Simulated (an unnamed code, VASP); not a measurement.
## One calculation of WSe2, two programs

```
CELL_PARAMETERS angstrom
3.29963 0.00000 0.00000
-1.64982 2.85756 0.00000
0.00000 0.00000 13.14959
ATOMIC_POSITIONS crystal
W 0.66667 0.33333 0.25020
W 0.33333 0.66667 0.74980
Se 0.33333 0.66667 0.37685
Se 0.66667 0.33333 0.87645
Se 0.33333 0.66667 0.12355
Se 0.66667 0.33333 0.62315
```

Alike in both runs: task single point; functional r2SCAN; k mesh 12 × 12 × 2; no spin polarisation.

|  | VASP | unnamed code |
| --- | --- | --- |
| version | VASP 6.6.1 | unnamed code |
| potentials or method | VASP PAW PBE potentials, release 64 (W_sv, Se) | plane waves, PAW |
| plane-wave cutoff (eV) | 520 | 500 |
| occupations | gaussian, width 0.01 eV | fixed |
| valence electrons in the cell | 52 | 92 |

The unnamed code gave:

| Property | Result |
| --- | --- |
| gap on the k mesh at the Fermi level (eV) | 1.17 |
| pressure (GPa) | 1.3 |
| traceless stress, the component that is largest in VASP (GPa) | -0.11 |
| rms of the force components (eV/Å) | 0.017 |

Q: Which values does VASP return?

A: gap on the k mesh at the Fermi level (eV): 1.16; pressure (GPa): 1.7; traceless stress, the component that is largest in VASP (GPa): -0.07; rms of the force components (eV/Å): 0.004.

VASP's potentials were made for PBE, not for r2SCAN. Atom by atom the forces differ by 0.021 eV/Å (rms over components). VASP's potentials hold 52 valence electrons a cell and the unnamed code's 92, so a difference there can come from the potentials and not from the codes.

Neither program's run includes spin-orbit coupling.

Cost of the runs:

- unnamed code: 8.6 s of wall time on 4 threads of an Arm Neoverse V2, started by `dft run input.yaml --threads 4 --pin off --max-ram 5529MiB --backend cpu --events-out ev --progress --plain --runs-dir out`.

Each time is that of a single run on a host shared with other jobs, which can slow it. A run may also have computed things that aren't shown. The unnamed code was a development build. These times show the scale of the cost.
